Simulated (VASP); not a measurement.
BeS, 4 atoms in the cell. The structure is monoclinic, space group P2_1/m (No. 11). The conventional cell has a = 3.256 Å, b = 5.255 Å, c = 3.301 Å, α = 90.00°, β = 118.67°, γ = 90.00°. Within 3.0 Å of Be (site symmetry -1) lie 6 S at 2.28 to 2.35 Å and 2 Be at 2.63 Å. Within 3.0 Å of S (site symmetry m) lie 6 Be at 2.28 to 2.35 Å.  This cell differs from its parent crystal: shear xy strain -3.1%.

```yaml
Program: VASP 6.6.1
Task: single point
Functional: HSE06
Potentials_or_basis: VASP PAW PBE potentials, release 64 (Be, S)
Cutoff: 520 eV
k_mesh: 6 × 6 × 4
Occupations: gaussian, width 0.01 eV
Spin: no spin polarisation
Dipole_correction: no
Grid_for_exact_exchange_PRECFOCK: Normal
Further_INCAR_settings: ALGO = Normal; EDIFF = 1e-07; NBANDS = 16
Share_of_exact_exchange: 0.25
Screening_parameter: 0.2079 1/Å
```

Potentials or basis: VASP PAW PBE potentials, release 64 (Be, S).

Launch:

```bash
$ cat potpaw_PBE.64/Be/POTCAR potpaw_PBE.64/S/POTCAR > POTCAR
$ cp INCAR.step1 INCAR
$ mpirun -np 1 vasp_std > vasp.out
$ cp INCAR.step2 INCAR
$ mpirun -np 1 vasp_std > vasp.out
```

Hardware: 1 thread of Intel(R) Xeon(R) 6975P-C (Granite Rapids), on a shared host.

Task: Estimate the wall time of this run.

Result: Run time: 51 min on 1 thread of Intel(R) Xeon(R) 6975P-C (Granite Rapids), with other jobs on the host, peak memory 0.31 GiB. Counts: k points 60.
